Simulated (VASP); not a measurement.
# MgSi23O47 (a cell with a defect) in VASP: settings compared

Aim: see how the results for MgSi23O47 (a cell with a defect) move with the level of theory and the settings. Levels: PBE, r2SCAN. Tasks: single point.

All numbers are computed with VASP 6.6.1; they aren't measurements. Logs are shortened: lines on timing, memory, paths and dates and some standing lists are left out, and cuts for length are marked.

### 1 The cell of the first run

The cell holds a defect, 71 atoms: a = 10.042 Å, b = 10.042 Å, c = 11.019 Å, α = 90.00°, β = 90.00°, γ = 120.00°.

### 2 Single point, PBE

INCAR

```
SYSTEM = MgSi23O47
PREC = Accurate
ENCUT = 520
EDIFF = 1E-6
ISMEAR = -1
SIGMA = 0.01
LREAL = Auto
LASPH = .TRUE.
NELM = 120
ALGO = Normal
ISIF = 2
LWAVE = .FALSE.
LCHARG = .TRUE.
GGA = PE
LELF = .TRUE.
LVHAR = .TRUE.
NBANDS = 229
GGA_COMPAT = .FALSE.
```

KPOINTS

```
regular mesh
0
G
  1 1 1
  0 0 0
```

POSCAR

```
MgSi23O47
1.0
   10.0416380600      0.0000000000      0.0000000000
   -5.0208190300      8.6963136500      0.0000000000
    0.0000000000      0.0000000000     11.0185484200
Si O Mg
23 47 1
Direct
    0.0268232115      0.2739881628      0.1798629842
    0.2629484753      0.2523226609      0.0053970812
    0.2530602053     -0.0865129790      0.3229315573
   -0.0018371717      0.2310636530      0.6728765639
    0.2277042649     -0.0045642328      0.8314706848
   -0.0121075921      0.7162799378      0.1676647349
    0.2604366501      0.7582254120     -0.0013712333
    0.2585822637      0.5621595767      0.3314619005
   -0.0114991052      0.7233855922      0.6687445314
    0.2704766175      0.7936090254      0.5186302934
    0.2351342171      0.4841006396      0.8366510405
    0.4969916695      0.2127761342      0.1727849193
    0.7659758531      0.2539317335      0.0075937407
    0.7640994228      0.0168856605      0.3390668950
    0.5028928900      0.2414947396      0.6702456366
    0.7572144757      0.2518704003      0.5142804464
    0.7374589044     -0.0074184307      0.8374691156
    0.5220587111      0.7636107973      0.1591831277
    0.7656920069      0.7585664760     -0.0041068931
    0.7244729594      0.4786239512      0.3383748801
    0.4931553567      0.7339636376      0.6728626782
    0.7491183170      0.7464132805      0.4966287565
    0.7429409283      0.4875082904      0.8406983068
    0.1096956802      0.4377186878      0.2544547515
    0.1502871077      0.2347162352      0.1181809936
    0.2768838327      0.5179215218      0.4639235410
    0.4129936450      0.2587668857      0.0686202911
    0.3779895467      0.0438209815      0.2360611308
    0.0669267375      0.3594152794      0.7863994121
    0.3067010180      0.4097006092      0.9303249039
    0.1304357099      0.2098136145      0.6171331051
    0.1867909681      0.1083616620      0.9106099658
    0.4652686242      0.3268789644      0.5673985140
    0.3596488285      0.0832020358      0.7303177055
    0.0805439072      0.8481400622      0.2736904069
    0.2839608467      0.9553696353      0.4672293304
    0.1194290574      0.6948084261      0.0979187057
    0.2553364546      0.7372166251      0.3636745828
    0.4198050571      0.8073546197      0.0708606951
    0.4081693127      0.6215251907      0.2458299312
    0.0709762212      0.8616895965      0.7669648195
    0.2836118759      0.9099281970      0.9291644970
    0.1167869972      0.6956065804      0.5965725928
    0.2218723128      0.6212025253      0.9029455261
    0.4210266831      0.8149775049      0.5854861053
    0.3589369952      0.5622545594      0.7210846381
    0.5654474621      0.3463986145      0.2757780684
    0.7848097367      0.4056669460      0.4408092441
    0.6338060434      0.1955489496      0.1120875412
    0.6999464501      0.1114168645      0.4150493174
    0.9246873084      0.2865825797      0.0717415734
    0.9253648617      0.1342828751      0.2728106176
    0.5807378214      0.3541904218      0.7899590462
    0.8002405733      0.4167525627      0.9488674553
    0.6268632446      0.1928067532      0.6193074387
    0.7069300683      0.1181267191      0.9064368208
    0.9208347976      0.2953774557      0.5739877667
    0.8554588851      0.0694479321      0.7266313760
    0.6341919422      0.9150379483      0.2380278146
    0.7943748694      0.9061493544      0.4281765456
    0.6177111479      0.7005392452      0.0845134009
    0.6942724178      0.6106086112      0.3955972088
    0.9140919114      0.7863681412      0.0751877623
    0.8588396013      0.5591066739      0.2326794694
    0.5747304689      0.8490225051      0.7865508840
    0.8076227230      0.9220922017      0.9356787852
    0.6090743406      0.7016881228      0.5927779006
    0.7217401844      0.6269108061      0.8943689880
    0.8986135553      0.7677918793      0.5692906870
    0.8747742215      0.5613004770      0.7351746974
    0.3131558253      0.3821285816      0.5618864449
```

Potentials or basis: VASP PAW PBE potentials, release 64 (Si, O, Mg).

Command:

```
> cat potpaw_PBE.64/Si/POTCAR potpaw_PBE.64/O/POTCAR potpaw_PBE.64/Mg/POTCAR > POTCAR
> mpirun -np 1 vasp_gam > vasp.out
```

OUTCAR:

```text
SYSTEM = MgSi23O47
   PREC = Accurate
   ENCUT = 520
   EDIFF = 1E-6
   ISMEAR = -1
   LREAL = Auto
   LASPH = .TRUE.
   NELM = 120
   ISIF = 2
   GGA = PE

 ion  position               nearest neighbor table
   1  0.027  0.274  0.180-  51 1.62  52 1.62  25 1.63  24 1.64   8 3.14   2 3.14  14 3.15
   2  0.263  0.252  0.005-  25 1.63  32 1.63  27 1.63  30 1.64   5 3.09  11 3.10   1 3.14
   3  0.253  0.913  0.323-  28 1.60  35 1.61  36 1.63  38 1.84  10 2.52   6 2.94
   4  0.998  0.231  0.673-  31 1.57  57 1.65  58 1.65  29 1.68  71 3.00  11 3.05  16 3.08  17 3.10

   5  0.228  0.995  0.831-  34 1.61  41 1.63  32 1.64  42 1.64   2 3.09   9 3.14
   6  0.988  0.716  0.168-  63 1.61  64 1.62  37 1.63  35 1.66   3 2.94  19 3.11
   7  0.260  0.758  0.999-  42 1.61  44 1.62  39 1.63  37 1.64  18 3.15
   8  0.259  0.562  0.331-  26 1.56  40 1.61  24 1.63  38 1.81  18 3.06  10 3.06   1 3.14  71 3.32

   9  0.989  0.723  0.669-  69 1.62  70 1.62  41 1.62  43 1.65  10 3.04  23 3.07   5 3.14
  10  0.270  0.794  0.519-  45 1.60  43 1.60  36 1.66  38 1.78   3 2.52   9 3.04   8 3.06  21 3.10

  11  0.235  0.484  0.837-  29 1.62  44 1.62  30 1.64  46 1.68   4 3.05   2 3.10  21 3.12
  12  0.497  0.213  0.173-  49 1.61  27 1.62  47 1.62  28 1.66  20 3.09  13 3.11
  13  0.766  0.254  0.008-  51 1.62  56 1.63  54 1.63  49 1.63  23 3.08  12 3.11  17 3.12
  14  0.764  0.017  0.339-  50 1.62  60 1.62  52 1.62  59 1.63  16 3.08   1 3.15
  15  0.503  0.241  0.670-  33 1.58  55 1.65  53 1.66  34 1.66  16 3.04  23 3.08  71 3.12
  16  0.757  0.252  0.514-  57 1.61  55 1.62  48 1.64  50 1.64  15 3.04   4 3.08  14 3.08  20 3.13
[... 6 lines left out ...]
  20  0.724  0.479  0.338-  48 1.62  62 1.63  47 1.63  64 1.66  12 3.09  22 3.11  16 3.13
  21  0.493  0.734  0.673-  67 1.62  65 1.62  45 1.64  46 1.66  10 3.10  17 3.11  11 3.12  71 3.30

  22  0.749  0.746  0.497-  69 1.62  60 1.62  62 1.63  67 1.63  20 3.11
  23  0.743  0.488  0.841-  53 1.61  68 1.63  54 1.63  70 1.63   9 3.07  13 3.08  15 3.08  19 3.12

  24  0.110  0.438  0.254-   8 1.63   1 1.64
  25  0.150  0.235  0.118-   1 1.63   2 1.63
  26  0.277  0.518  0.464-   8 1.56  71 1.91
  27  0.413  0.259  0.069-  12 1.62   2 1.63
  28  0.378  0.044  0.236-   3 1.60  12 1.66
  29  0.067  0.359  0.786-  11 1.62   4 1.68
  30  0.307  0.410  0.930-  11 1.64   2 1.64
  31  0.130  0.210  0.617-   4 1.57  71 1.89
  32  0.187  0.108  0.911-   2 1.63   5 1.64
  33  0.465  0.327  0.567-  15 1.58  71 1.87
  34  0.360  0.083  0.730-   5 1.61  15 1.66
  35  0.081  0.848  0.274-   3 1.61   6 1.66
  36  0.284  0.955  0.467-   3 1.63  10 1.66
  37  0.119  0.695  0.098-   6 1.63   7 1.64
  38  0.255  0.737  0.364-  10 1.78   8 1.81   3 1.84
  39  0.420  0.807  0.071-  18 1.63   7 1.63
  40  0.408  0.622  0.246-   8 1.61  18 1.62
  41  0.071  0.862  0.767-   9 1.62   5 1.63
  42  0.284  0.910  0.929-   7 1.61   5 1.64
  43  0.117  0.696  0.597-  10 1.60   9 1.65
  44  0.222  0.621  0.903-   7 1.62  11 1.62
  45  0.421  0.815  0.585-  10 1.60  21 1.64
  46  0.359  0.562  0.721-  21 1.66  11 1.68  71 2.39
  47  0.565  0.346  0.276-  12 1.62  20 1.63
  48  0.785  0.406  0.441-  20 1.62  16 1.64
  49  0.634  0.196  0.112-  12 1.61  13 1.63
  50  0.700  0.111  0.415-  14 1.62  16 1.64
  51  0.925  0.287  0.072-   1 1.62  13 1.62
  52  0.925  0.134  0.273-   1 1.62  14 1.62
[... 16 lines left out ...]
  69  0.899  0.768  0.569-   9 1.62  22 1.62
  70  0.875  0.561  0.735-   9 1.62  23 1.63
  71  0.313  0.382  0.562-  33 1.87  31 1.89  26 1.91  46 2.39   4 3.00  15 3.12  21 3.30   8 3.32

  LATTYP: Found a hexagonal cell.
 ALAT       =    10.0416380600
 C/A-ratio  =     1.0972859562

  Lattice vectors:

 A1 = (  10.0416380600,   0.0000000000,   0.0000000000)
 A2 = (  -5.0208190300,   8.6963136500,   0.0000000000)
 A3 = (   0.0000000000,   0.0000000000,  11.0185484200)

Analysis of symmetry for initial positions (statically):
=====================================================================
 Subroutine PRICEL returns:
 Original cell was already a primitive cell.

 Routine SETGRP: Setting up the symmetry group for a
 hexagonal supercell.

 Subroutine GETGRP returns: Found  1 space group operations
 (whereof  1 operations were pure point group operations)
 out of a pool of 24 trial point group operations.

[... 195 lines left out ...]

  Length of vectors
     0.114991253  0.114991253  0.090756056

  Shift w.r.t. Gamma in fractional coordinates (k-lattice)
     0.000000000  0.000000000  0.000000000

 Subroutine IBZKPT returns following result:
 ===========================================

 Found      1 irreducible k-points:

 Following reciprocal coordinates:
            Coordinates               Weight
  0.000000  0.000000  0.000000      1.000000
   k-points           NKPTS =      1   k-points in BZ     NKDIM =      1   number of bands    NBANDS=    229
   number of dos      NEDOS =    301   number of ions     NIONS =     71
   total plane-waves  NPLWV = 537600
   dimension x,y,z NGX =    80 NGY =   80 NGZ =   84
   dimension x,y,z NGXF=   160 NGYF=  160 NGZF=  168
   ions per type =              23  47   1
   NGX,Y,Z   is equivalent  to a cutoff of  13.24, 13.24, 12.67 a.u.
   NGXF,Y,Z  is equivalent  to a cutoff of  26.49, 26.49, 25.35 a.u.
 SYSTEM =  MgSi23O47
   PREC   = accura    normal or accurate (medium, high low for compatibility)
   ISTART =      0    job   : 0-new  1-cont  2-samecut
   ICHARG =      2    charge: 1-file 2-atom 10-const
   ISPIN  =      1    spin polarized calculation?
   LNONCOLLINEAR =      F non collinear calculations
   LSORBIT =      F    spin-orbit coupling
   LASPH  =      T    aspherical Exc in radial PAW
   ENCUT  =  520.0 eV  38.22 Ry    6.18 a.u.  18.67 18.67 20.49*2*pi/ulx,y,z
   NELM   =    120;   NELMIN=  2; NELMDL= -5     # of ELM steps
   EDIFF  = 0.1E-05   stopping-criterion for ELM
   LREAL  =      T    real-space projection
   EDIFFG = 0.1E-04   stopping-criterion for IOM
   NSW    =      0    number of steps for IOM
   IBRION =     -1    ionic relax: 0-MD 1-quasi-New 2-CG
   NFREE  =      0    steps in history (QN), initial steepest desc. (CG)
   ISIF   =      2    stress and relaxation
   ISYM   =      2    0-nonsym 1-usesym 2-fastsym
   POTIM  = 0.5000    time-step for ionic-motion
   TEBEG  =    0.0;   TEEND  =   0.0 temperature during run
   PSTRESS=    0.0 pullay stress
   NELECT =     376.0000    total number of electrons
   NUPDOWN=      -1.0000    fix difference up-down
   EMIN   =  10.00;   EMAX   =-10.00  energy-range for DOS
   EFERMI =   0.00;   METHOD = LEGACY
   ISMEAR =    -1;   SIGMA  =   0.01  broadening in eV -4-tet -1-fermi 0-gaus
   EFERMI_NEDOS =   21; number of points for ismear=-14 and -15
   IALGO  =     38    algorithm
   IMIX   =      4    mixing-type and parameters
     AMIX     =   0.40;   BMIX     =  1.00
     AMIX_MAG =   1.60;   BMIX_MAG =  1.00
  volume/ion in A,a.u.               =      13.55        91.45
  Fermi-wavevector in a.u.,A,eV,Ry     =   1.196877  2.261769 19.490533  1.432514
  Thomas-Fermi vector in A             =   2.332806
   LORBIT       =      0    0 simple, 1 ext, 2 COOP (PROOUT), +10 PAW based schemes
   GGA     = PE    functional components
   LHFCALC =     F    Hartree Fock is set to
   AEXX    =    0.0000 exact exchange contribution
   IVDW    =     0    specifies the selected vdW correction
   LEPSILON=     F    determine dielectric tensor
   LRPA    =     F    only Hartree local field effects (RPA)
 non-spin polarized calculation
  energy-cutoff  :      520.00
  volume of cell :      962.20
 maximum number of plane-waves:     12960
 NGX is ok and might be reduce to    80
   NGX = 37   NGY = 37   NGZ = 41

 number of electron     376.0000003 magnetization

 Free energy of the ion-electron system (eV)
  ---------------------------------------------------
  ext. energy  EPLUGINS =         0.00000000
  ---------------------------------------------------
  free energy    TOTEN  =      -553.04398059 eV

  energy without entropy =     -553.04398059  energy(sigma->0) =     -553.04398059

 E-fermi :   1.9862     XC(G=0):  -8.8178

 val. band max:        1.6921770492   @ k =   0.0000   0.0000   0.0000
 cond. band min:       5.7375090879   @ k =   0.0000   0.0000   0.0000
 fundamental gap:      4.0453320387
 Fermi energy:         1.9861807444

 k-point     1 :       0.0000    0.0000    0.0000
  band No.  band energies     occupation
      1     -19.6028      2.00000
      2     -18.7397      2.00000
      3     -18.6184      2.00000
      4     -18.4556      2.00000
      5     -18.4240      2.00000
      6     -18.3448      2.00000
[... 192 lines left out ...]
    199       8.7799      0.00000
    200       8.8949      0.00000
 [bands above 200 left out]

------------------------ aborting loop because EDIFF is reached ----------------------------------------

  FORCE on cell =-STRESS in cart. coord.  units (eV):
  Direction    XX          YY          ZZ          XY          YZ          ZX
  --------------------------------------------------------------------------------------
  -------------------------------------------------------------------------------------
  Total        8.0394013     -8.1935254      2.5283530     -0.0157964     -0.1867132     -0.5342906
  in kB       13.3865957    -13.6432313      4.2100199     -0.0263030     -0.3109005     -0.8896598
  external PRESSURE =       1.3177948 kB  Pullay stress =       0.0000000 kB

 VOLUME and BASIS-vectors are now :
 -----------------------------------------------------------------------------
  energy-cutoff  :      520.00
  volume of cell :      962.20
      direct lattice vectors                 reciprocal lattice vectors
    10.041638060  0.000000000  0.000000000     0.099585346  0.057495626  0.000000000
    -5.020819030  8.696313650  0.000000000     0.000000000  0.114991253  0.000000000
     0.000000000  0.000000000 11.018548420     0.000000000  0.000000000  0.090756056

 POSITION                                       TOTAL-FORCE (eV/Angst)
 -----------------------------------------------------------------------------------
     -1.10630      2.38269      1.98183         0.010454     -0.006263      0.005830
      1.37357      2.19428      0.05947         0.015469      0.004878      0.012990
     -2.04531      7.94397      3.55824         0.004161      0.040627     -0.045812
      8.86306      2.00940      7.41412        -0.073968     -0.006033      0.023350
     -2.71138      8.65662      9.16160        -0.018652     -0.010115      0.005429
      6.32375      6.22900      1.84742        -0.007837     -0.004626     -0.007262
[... 63 lines left out ...]
      5.96598      4.88124      8.10056        -0.013260     -0.001856      0.013779
      1.22600      3.32311      6.19117        -0.006539      0.011476     -0.002258
 -----------------------------------------------------------------------------------
    total drift:                               -0.010706     -0.023455     -0.009234

  FREE ENERGIE OF THE ION-ELECTRON SYSTEM (eV)
  ---------------------------------------------------
  free  energy   TOTEN  =      -553.0439805912 eV

  energy  without entropy=     -553.0439805912  energy(sigma->0) =     -553.04398059
```

Run time: 17 min. Hardware: 1 thread of Intel Xeon 8259CL, shared host; peak memory 1 GiB.

What came out:

```yaml
Free_energy: -553.0440 eV
Pressure: 0.1 GPa
Largest_force: 0.119 eV/Å
Band_gap_on_the_k_mesh: 4.05 eV
```

Forces on the atoms (eV/Å):
```
Si   0.010 -0.006  0.006
Si   0.015  0.005  0.013
Si   0.004  0.041 -0.046
Si  -0.074 -0.006  0.023
Si  -0.019 -0.010  0.005
Si  -0.008 -0.005 -0.007
Si   0.002  0.003  0.001
Si  -0.034  0.012 -0.070
Si   0.011 -0.005 -0.014
Si   0.032 -0.015  0.031
Si   0.006  0.028  0.004
Si  -0.011 -0.034  0.014
Si   0.004 -0.004  0.012
Si   0.016 -0.011 -0.008
Si   0.021 -0.075  0.070
Si  -0.002  0.019 -0.021
Si  -0.028 -0.010  0.016
Si   0.012  0.008 -0.007
Si   0.019  0.008  0.000
Si  -0.021  0.002 -0.010
Si  -0.002 -0.002 -0.012
Si   0.002  0.008  0.003
Si   0.002  0.016  0.011
O    0.011  0.003  0.001
O   -0.003  0.011 -0.009
O    0.038 -0.028  0.109
O   -0.009 -0.010  0.000
O    0.004  0.029 -0.014
O   -0.014 -0.030 -0.021
O   -0.012 -0.005 -0.002
O    0.101  0.008 -0.040
O    0.012  0.001 -0.004
O   -0.062  0.058 -0.062
O    0.009  0.027 -0.011
O   -0.019 -0.023 -0.013
O   -0.006  0.036  0.031
O    0.006  0.014 -0.005
O    0.013 -0.017 -0.008
O   -0.002 -0.021  0.006
O   -0.015  0.009  0.003
O    0.012 -0.001 -0.001
O   -0.020 -0.001 -0.013
O   -0.022  0.001  0.013
O    0.012 -0.002  0.004
O    0.018 -0.021  0.011
O   -0.006 -0.013  0.000
O    0.015  0.004 -0.001
O    0.002 -0.021  0.008
O    0.010  0.010 -0.015
O   -0.001  0.017  0.013
O   -0.001 -0.009  0.009
O   -0.016  0.004 -0.003
O   -0.004 -0.021 -0.024
O   -0.011  0.000 -0.007
O   -0.011  0.009  0.011
O    0.015 -0.001 -0.003
O    0.013 -0.014  0.017
O    0.008  0.029 -0.015
O    0.010 -0.008  0.005
O   -0.021 -0.007 -0.009
O    0.006  0.014 -0.002
O    0.014  0.006  0.001
O   -0.009 -0.016 -0.005
O   -0.013 -0.001  0.013
O    0.015  0.013  0.004
O   -0.013 -0.005 -0.002
O    0.003  0.012 -0.007
O    0.012  0.000 -0.001
O   -0.004 -0.015  0.007
O   -0.013 -0.002  0.014
Mg  -0.007  0.011 -0.002
```

Caveat: the k points lie up to 0.72 Å⁻¹ apart.

(Continued in part 2 of 2.)
